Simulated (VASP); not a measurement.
WSeS, 6 atoms in the cell. The cell holds a slab with vacuum, 6 atoms: a = 3.248 Å, b = 3.248 Å, c = 22.773 Å, α = 90.00°, β = 90.00°, γ = 120.00°. 

```yaml
Program: VASP 6.6.1
Task: single point
Functional: PBEsol
Potentials_or_basis: VASP PAW PBE potentials, release 64 (W_sv, Se, S)
Cutoff: 500 eV
k_mesh: 8 × 8 × 1
Occupations: fermi-dirac, width 0.1 eV
Spin: no spin polarisation
Dipole_correction: no
Further_INCAR_settings: ALGO = Normal; EDIFF = 1e-06; NBANDS = 35
```

Potentials or basis: VASP PAW PBE potentials, release 64 (W_sv, Se, S).

Run with:

```bash
$ cat potpaw_PBE.64/W_sv/POTCAR potpaw_PBE.64/Se/POTCAR potpaw_PBE.64/S/POTCAR > POTCAR
$ mpirun -np 1 vasp_std > vasp.out
```

Hardware: 1 thread of Intel Xeon 8259CL, on a shared host.

How long does it take, and how much memory?

Run time: 3.1 min on 1 thread of Intel Xeon 8259CL, with other jobs on the host, peak memory 0.33 GiB. Counts: scf iterations 23, k points 10.
